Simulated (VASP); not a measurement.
# Cu3Au in VASP: notebook

Aim: see how the results for Cu3Au move with the level of theory and the settings. Levels: PBEsol, LDA. Tasks: single point.

All numbers are computed with VASP 6.6.1; they aren't measurements. Logs are shortened: lines on timing, memory, paths and dates and some standing lists are left out, and cuts for length are marked.

### 1 The cell of the first run

The typed cell holds 32 atoms: a = 7.480 Å, b = 7.480 Å, c = 7.480 Å, α = 90.00°, β = 90.00°, γ = 90.00°.

### 2 Single point, PBEsol (atoms moved at random)

Input file INCAR:

```
SYSTEM = Cu3Au
  ALGO = Normal
  EDIFF = 1E-7
  ENCUT = 470
  GGA = PS
  GGA_COMPAT = .False.
  ISIF = 2
  ISMEAR = 1
  ISYM = 0
  LASPH = .True.
  LCHARG = .False.
  LREAL = .False.
  LWAVE = .False.
  NELM = 120
  PREC = Accurate
  SIGMA = 0.1
```

Input file KPOINTS:

```
k-points
0
Gamma
  1 1 1
```

Input file POSCAR:

```
Cu3Au
1.0
    7.4800000000      0.0000000000      0.0000000000
    0.0000000000      7.4800000000      0.0000000000
    0.0000000000      0.0000000000      7.4800000000
Au Cu
8 24
Direct
    0.0034440000     -0.0000970000      0.0014860000
   -0.0096270000      0.0036820000      0.4983610000
   -0.0028620000      0.4984000000     -0.0058890000
    0.0033620000      0.5022030000      0.4991050000
    0.5000870000      0.0072950000     -0.0022320000
    0.5030400000      0.0003590000      0.5062680000
    0.4992370000      0.4977580000     -0.0029900000
    0.5009570000      0.4966790000      0.5067600000
    0.2488780000      0.2510470000      0.0017220000
    0.2512170000      0.2537810000      0.4965500000
    0.2446960000      0.7546020000     -0.0034290000
    0.2442620000      0.7569710000      0.5003540000
    0.7455710000      0.2505800000      0.0009010000
    0.7564830000      0.2431210000      0.5010830000
    0.7484430000      0.7579570000      0.0028230000
    0.7543460000      0.7492500000      0.4969920000
    0.2517190000      0.0004130000      0.2475080000
    0.2487640000      0.0053530000      0.7477200000
    0.2460560000      0.4987860000      0.2518230000
    0.2485860000      0.4984740000      0.7457280000
    0.7482390000     -0.0026770000      0.2497190000
    0.7539090000     -0.0021790000      0.7533620000
    0.7536980000      0.4976780000      0.2501480000
    0.7615140000      0.5029410000      0.7484300000
    0.0061680000      0.2566230000      0.2486250000
   -0.0013520000      0.2460840000      0.7481180000
    0.0036140000      0.7539420000      0.2496320000
    0.0030280000      0.7482680000      0.7540110000
    0.4964470000      0.2469720000      0.2481110000
    0.5049550000      0.2446360000      0.7550140000
    0.4980310000      0.7517900000      0.2483630000
    0.5003230000      0.7514760000      0.7586350000
```

Potentials or basis: VASP PAW PBE potentials, release 64 (Au, Cu).

Started as:

```console
$ cat potpaw_PBE.64/Au/POTCAR potpaw_PBE.64/Cu/POTCAR > POTCAR
$ mpirun -np 8 vasp_std > vasp.out
```

OUTCAR:

```text
SYSTEM = Cu3Au
   EDIFF = 1E-7
   ENCUT = 470
   GGA = PS
   ISIF = 2
   ISMEAR = 1
   ISYM = 0
   LASPH = .True.
   LREAL = .False.
   NELM = 120
   PREC = Accurate

 ion  position               nearest neighbor table
   1  0.003  1.000  0.001-  11 2.57  27 2.61  17 2.61   9 2.63  15 2.63  22 2.63  28 2.64  18 2.64
                            26 2.64  21 2.66  25 2.67  13 2.69
   2  0.990  0.004  0.498-  14 2.50  16 2.60  21 2.60  22 2.60  26 2.60  27 2.64  12 2.65  25 2.66
                            18 2.69  10 2.70  28 2.70  17 2.71
   3  0.997  0.498  0.994-  24 2.55  28 2.59  25 2.63  26 2.64   9 2.64  13 2.64  23 2.64  20 2.64
                            11 2.66  19 2.68  15 2.69  27 2.70
   4  0.003  0.502  0.499-  19 2.59  24 2.60  20 2.60  12 2.62  16 2.62  25 2.62  10 2.62  23 2.64
                            28 2.65  27 2.65  26 2.67  14 2.68
   5  0.500  0.007  0.998-  30 2.54  13 2.59  29 2.59   9 2.62  32 2.62  15 2.63  17 2.64  22 2.64
                            21 2.65  18 2.65  31 2.68  11 2.69
   6  0.503  0.000  0.506-  30 2.61  18 2.62  14 2.63  22 2.63  32 2.65  21 2.65  12 2.66  16 2.66
                            29 2.67  10 2.67  31 2.68  17 2.70
   7  0.499  0.498  0.997-  32 2.60  13 2.61  30 2.62   9 2.63  29 2.65  20 2.65  31 2.67  23 2.68
                            19 2.69  15 2.70  24 2.70  11 2.70
   8  0.501  0.497  0.507-  20 2.60  10 2.61  30 2.65  24 2.66  16 2.68  32 2.68  29 2.69  14 2.69
                            23 2.69  19 2.70  31 2.72  12 2.73
   9  0.249  0.251  0.002-  25 2.59  29 2.61   5 2.62  17 2.63   1 2.63   7 2.63  19 2.63   3 2.64
                            18 2.64  30 2.66  20 2.66  26 2.67
  10  0.251  0.254  0.497-  19 2.59   8 2.61  25 2.61  29 2.61  20 2.61   4 2.62  18 2.64  17 2.66
                            26 2.67   6 2.67   2 2.70  30 2.71
  11  0.245  0.755  0.997-  28 2.56   1 2.57  32 2.61  27 2.61  17 2.63  18 2.64   3 2.66  31 2.67
                            20 2.68   5 2.69  19 2.70   7 2.70
[... 25 lines left out ...]
                            15 2.70  32 2.70   7 2.70  30 2.72
  25  0.006  0.257  0.249-  19 2.55   9 2.59  10 2.61  23 2.61   4 2.62   3 2.63  17 2.65  14 2.66
                             2 2.66   1 2.67  13 2.69  21 2.74
  26  0.999  0.246  0.748-  14 2.59  18 2.60   2 2.60  22 2.61  24 2.61   3 2.64   1 2.64  20 2.66
                             9 2.67  10 2.67   4 2.67  13 2.68
  27  0.004  0.754  0.250-  12 2.60   1 2.61  11 2.61  17 2.62  16 2.63  19 2.63   2 2.64  21 2.64
                             4 2.65  15 2.66  23 2.68   3 2.70
  28  0.003  0.748  0.754-  11 2.56  24 2.58   3 2.59  12 2.62  20 2.62  22 2.64   1 2.64   4 2.65
                            18 2.66  15 2.66  16 2.68   2 2.70
  29  0.496  0.247  0.248-   5 2.59  17 2.60  10 2.61   9 2.61  13 2.63  21 2.65   7 2.65  19 2.66
                             6 2.67  23 2.69   8 2.69  14 2.71
  30  0.505  0.245  0.755-   5 2.54  13 2.57   6 2.61   7 2.62  22 2.62  18 2.62   8 2.65   9 2.66
                            14 2.67  20 2.70  10 2.71  24 2.72
  31  0.498  0.752  0.248-  17 2.62  21 2.62  15 2.62  19 2.67  16 2.67  11 2.67   7 2.67  12 2.68
                             5 2.68   6 2.68  23 2.70   8 2.72
  32  0.500  0.751  0.759-   7 2.60  15 2.60  11 2.61   5 2.62  22 2.64   6 2.65  20 2.67  18 2.67
                             8 2.68  24 2.70  12 2.72  16 2.73

IMPORTANT INFORMATION: All symmetrisations will be switched off!
NOSYMM: (Re-)initialisation of all symmetry stuff for point group C_1.

----------------------------------------------------------------------------------------

                                     Primitive cell

  volume of cell :     418.5090

  direct lattice vectors                    reciprocal lattice vectors
     7.480000000  0.000000000  0.000000000     0.133689840  0.000000000  0.000000000
     0.000000000  7.480000000  0.000000000     0.000000000  0.133689840  0.000000000
     0.000000000  0.000000000  7.480000000     0.000000000  0.000000000  0.133689840

  length of vectors
     7.480000000  7.480000000  7.480000000     0.133689840  0.133689840  0.133689840

  position of ions in fractional coordinates (direct lattice)
     0.003444000  0.999903000  0.001486000
     0.990373000  0.003682000  0.498361000
     0.997138000  0.498400000  0.994111000
     0.003362000  0.502203000  0.499105000
     0.500087000  0.007295000  0.997768000
     0.503040000  0.000359000  0.506268000
[... 24 lines left out ...]
     0.498031000  0.751790000  0.248363000
     0.500323000  0.751476000  0.758635000

  ion indices of the primitive-cell ions
   primitive index   ion index
                 1           1
                 2           2
                 3           3
                 4           4
                 5           5
                 6           6
[... 24 lines left out ...]
                31          31
                32          32

----------------------------------------------------------------------------------------

 KPOINTS: k-points

Automatic generation of k-mesh.
 Grid dimensions read from file:
 generate k-points for:    1    1    1

 Generating k-lattice:

  Cartesian coordinates                     Fractional coordinates (reciprocal lattice)
     0.133689840  0.000000000  0.000000000     1.000000000  0.000000000  0.000000000
     0.000000000  0.133689840  0.000000000     0.000000000  1.000000000  0.000000000
     0.000000000  0.000000000  0.133689840     0.000000000  0.000000000  1.000000000

  Length of vectors
     0.133689840  0.133689840  0.133689840

  Shift w.r.t. Gamma in fractional coordinates (k-lattice)
     0.000000000  0.000000000  0.000000000

 Subroutine IBZKPT returns following result:
 ===========================================

 Found      1 irreducible k-points:

 Following reciprocal coordinates:
            Coordinates               Weight
  0.000000  0.000000  0.000000      1.000000
   k-points           NKPTS =      1   k-points in BZ     NKDIM =      1   number of bands    NBANDS=    216
   number of dos      NEDOS =    301   number of ions     NIONS =     32
   total plane-waves  NPLWV = 157464
   dimension x,y,z NGX =    54 NGY =   54 NGZ =   54
   dimension x,y,z NGXF=   108 NGYF=  108 NGZF=  108
   ions per type =               8  24
   NGX,Y,Z   is equivalent  to a cutoff of  12.00, 12.00, 12.00 a.u.
   NGXF,Y,Z  is equivalent  to a cutoff of  24.00, 24.00, 24.00 a.u.
 SYSTEM =  Cu3Au
   PREC   = accura    normal or accurate (medium, high low for compatibility)
   ISTART =      0    job   : 0-new  1-cont  2-samecut
   ICHARG =      2    charge: 1-file 2-atom 10-const
   ISPIN  =      1    spin polarized calculation?
   LNONCOLLINEAR =      F non collinear calculations
   LSORBIT =      F    spin-orbit coupling
   LASPH  =      T    aspherical Exc in radial PAW
   ENCUT  =  470.0 eV  34.54 Ry    5.88 a.u.  13.22 13.22 13.22*2*pi/ulx,y,z
   NELM   =    120;   NELMIN=  2; NELMDL= -5     # of ELM steps
   EDIFF  = 0.1E-06   stopping-criterion for ELM
   LREAL  =      F    real-space projection
   EDIFFG = 0.1E-05   stopping-criterion for IOM
   NSW    =      0    number of steps for IOM
   IBRION =     -1    ionic relax: 0-MD 1-quasi-New 2-CG
   NFREE  =      0    steps in history (QN), initial steepest desc. (CG)
   ISIF   =      2    stress and relaxation
   ISYM   =      0    0-nonsym 1-usesym 2-fastsym
   POTIM  = 0.5000    time-step for ionic-motion
   TEBEG  =    0.0;   TEEND  =   0.0 temperature during run

   SCALEE = 1.0000    scale energy and forces
   PSTRESS=    0.0 pullay stress
   NELECT =     352.0000    total number of electrons
   NUPDOWN=      -1.0000    fix difference up-down
   EMIN   =  10.00;   EMAX   =-10.00  energy-range for DOS
   EFERMI =   0.00;   METHOD = LEGACY
   ISMEAR =     1;   SIGMA  =   0.10  broadening in eV -4-tet -1-fermi 0-gaus
   EFERMI_NEDOS =   21; number of points for ismear=-14 and -15
   IALGO  =     38    algorithm
   IMIX   =      4    mixing-type and parameters
     AMIX     =   0.40;   BMIX     =  1.00
     AMIX_MAG =   1.60;   BMIX_MAG =  1.00
  volume/ion in A,a.u.               =      13.08        88.26
  Fermi-wavevector in a.u.,A,eV,Ry     =   1.545328  2.920247 32.491255  2.388040
  Thomas-Fermi vector in A             =   2.650723
   LORBIT       =      0    0 simple, 1 ext, 2 COOP (PROOUT), +10 PAW based schemes
   GGA     = PS    functional components
   LHFCALC =     F    Hartree Fock is set to
   AEXX    =    0.0000 exact exchange contribution
   IVDW    =     0    specifies the selected vdW correction
   LEPSILON=     F    determine dielectric tensor
   LRPA    =     F    only Hartree local field effects (RPA)

   CSHIFT  =0.1000    complex shift for real part using Kramers Kronig

   OMEGAMAX=  -1.0    maximum frequency
 non-spin polarized calculation
 Methfessel and Paxton  Order N= 1 SIGMA  =   0.10
  energy-cutoff  :      470.00
  volume of cell :      418.51
 maximum number of plane-waves:      9771
 NGX is ok and might be reduce to    54
   NGX = 27   NGY = 27   NGZ = 27

 number of electron     352.0000025 magnetization

 Free energy of the ion-electron system (eV)
  ---------------------------------------------------
  ext. energy  EPLUGINS =         0.00000000
  ---------------------------------------------------
  free energy    TOTEN  =      -131.16176640 eV

  energy without entropy =     -131.00552169  energy(sigma->0) =     -131.10968483

 E-fermi :   7.5523     XC(G=0): -12.9321

 val. band max:        7.5346159768   @ k =   0.0000   0.0000   0.0000
 cond. band min:       7.5932804199   @ k =   0.0000   0.0000   0.0000
 fundamental gap:      0.0586644431
 Fermi energy:         7.5523131511

 k-point     1 :       0.0000    0.0000    0.0000
  band No.  band energies     occupation
      1      -1.5860      2.00000
      2       0.4742      2.00000
      3       0.5504      2.00000
      4       0.5845      2.00000
      5       1.5331      2.00000
      6       1.5419      2.00000
[... 180 lines left out ...]
    187      10.4974      0.00000
    188      12.2349      0.00000
 [bands above 188 left out]

------------------------ aborting loop because EDIFF is reached ----------------------------------------

  FORCE on cell =-STRESS in cart. coord.  units (eV):
  Direction    XX          YY          ZZ          XY          YZ          ZX
  --------------------------------------------------------------------------------------
  -------------------------------------------------------------------------------------
  Total      -11.2022262    -11.2840680    -11.1254545     -0.1375844     -0.0570931      0.0956976
  in kB      -42.8854654    -43.1987802    -42.5915605     -0.5267142     -0.2185693      0.3663590
  external PRESSURE =     -42.8919354 kB  Pullay stress =       0.0000000 kB

 VOLUME and BASIS-vectors are now :
 -----------------------------------------------------------------------------
  energy-cutoff  :      470.00
  volume of cell :      418.51
      direct lattice vectors                 reciprocal lattice vectors
     7.480000000  0.000000000  0.000000000     0.133689840  0.000000000  0.000000000
     0.000000000  7.480000000  0.000000000     0.000000000  0.133689840  0.000000000
     0.000000000  0.000000000  7.480000000     0.000000000  0.000000000  0.133689840

 POSITION                                       TOTAL-FORCE (eV/Angst)
 -----------------------------------------------------------------------------------
      0.02576      7.47927      0.01112        -0.314188      0.267816     -0.042551
      7.40799      0.02754      3.72774         0.825864     -0.310453      0.008670
      7.45859      3.72803      7.43595         0.221762      0.121125      0.413442
      0.02515      3.75648      3.73331        -0.245457     -0.050884      0.029959
      3.74065      0.05457      7.46330        -0.084519     -0.556334      0.210732
      3.76274      0.00269      3.78688        -0.160368     -0.106162     -0.291816
[... 24 lines left out ...]
      3.72527      5.62339      1.85776        -0.021808     -0.163045      0.123086
      3.74242      5.62104      5.67459        -0.020809     -0.089812     -0.258857
 -----------------------------------------------------------------------------------
    total drift:                               -0.000226     -0.003137     -0.002858

  FREE ENERGIE OF THE ION-ELECTRON SYSTEM (eV)
  ---------------------------------------------------
  free  energy   TOTEN  =      -131.1617664022 eV

  energy  without entropy=     -131.0055216949  energy(sigma->0) =     -131.10968483
```

Wall time 38 s (8 MPI ranks of AMD EPYC 7R13 (Zen 3), shared host); peak memory 0.16 GiB.

Results:

- Free energy: -131.1618 eV
- Pressure: -4.3 GPa
- Largest force: 0.882 eV/Å

Forces on the atoms (eV/Å):
```
Au  -0.314  0.268 -0.043
Au   0.826 -0.310  0.009
Au   0.222  0.121  0.413
Au  -0.245 -0.051  0.030
Au  -0.085 -0.556  0.211
Au  -0.160 -0.106 -0.292
Au   0.026  0.284  0.192
Au   0.194  0.242 -0.306
Cu  -0.072  0.158 -0.073
Cu  -0.036 -0.245  0.046
Cu   0.302 -0.267  0.122
Cu   0.260 -0.104 -0.042
Cu   0.246  0.044  0.087
Cu  -0.475  0.653 -0.129
Cu  -0.067 -0.281  0.042
Cu  -0.266 -0.077  0.019
Cu   0.049 -0.036  0.249
Cu   0.014 -0.102 -0.074
Cu   0.365  0.198 -0.210
Cu   0.148  0.023  0.189
Cu  -0.032  0.072 -0.116
Cu  -0.097 -0.078 -0.021
Cu  -0.176  0.065  0.019
Cu  -0.533 -0.035 -0.125
Cu  -0.142 -0.268  0.043
Cu   0.118  0.172  0.115
Cu  -0.033 -0.242  0.007
Cu  -0.018  0.203 -0.242
Cu   0.117  0.170  0.302
Cu  -0.092  0.342 -0.286
Cu  -0.022 -0.163  0.123
Cu  -0.021 -0.090 -0.259
```

Levels at points of the mesh, in eV from the Fermi level:
```
           k point  band 173  band 174  band 175  band 176  band 177  band 178  band 179  band 180  band 181  band 182
(0.00, 0.00, 0.00)     -0.05     -0.04     -0.03     -0.02     -0.02      0.04      0.05      0.05      0.84      0.85
```

Caveat: the k points lie up to 0.84 Å⁻¹ apart; the cell differs from its parent crystal (atoms moved at random); the PAW data sets were made with another functional, which shifts forces and pressure a little; spin-orbit coupling is left out, which moves the levels of the heavy elements.

### 3 Single point, LDA, non-collinear spin, zero start, spin-orbit coupling

Input file INCAR:

```
SYSTEM = Cu3Au
  ALGO = Normal
  EDIFF = 1E-6
  ENCUT = 400
  GGA = CA
  GGA_COMPAT = .False.
  ISIF = 2
  ISMEAR = 1
  LASPH = .True.
  LCHARG = .False.
  LMAXMIX = 4
  LORBIT = 11
  LREAL = .False.
  LSORBIT = .True.
  LWAVE = .False.
  MAGMOM = 0 0 0 0 0 0 0 0 0 0 0 0
  NELM = 200
  PREC = Accurate
  SIGMA = 0.1
```

Input file KPOINTS:

```
k-points
0
Gamma
  9 9 9
```

Input file POSCAR:

```
Cu3Au
1.0
    3.7400000000      0.0000000000      0.0000000000
    0.0000000000      3.7400000000      0.0000000000
    0.0000000000      0.0000000000      3.7400000000
Au Cu
1 3
Direct
    0.0000000000      0.0000000000      0.0000000000
    0.5000000000      0.5000000000      0.0000000000
    0.5000000000      0.0000000000      0.5000000000
    0.0000000000      0.5000000000      0.5000000000
```

Potentials or basis: VASP PAW LDA potentials, release 64 (Au, Cu).

Started as:

```console
$ cat potpaw_LDA.64/Au/POTCAR potpaw_LDA.64/Cu/POTCAR > POTCAR
$ mpirun -np 1 vasp_ncl > vasp.out
```

It took 52 s on 1 thread of Intel Xeon 6975P-C (Granite Rapids), shared host; peak memory 0.23 GiB.

Results (log left out):

* Free energy: -19.0308 eV
* Pressure: -9.6 GPa
* Net moment: 0.00 μB per cell
* Valence electrons inside the program's atomic spheres: Au 9.79; Cu 9.98

Moments on the atoms (μB; x, y, z):
```
Au  0.00 0.00 0.00
Cu  0.00 0.00 0.00
Cu  0.00 0.00 0.00
Cu  0.00 0.00 0.00
```

Caveat: the cell stands under tension.
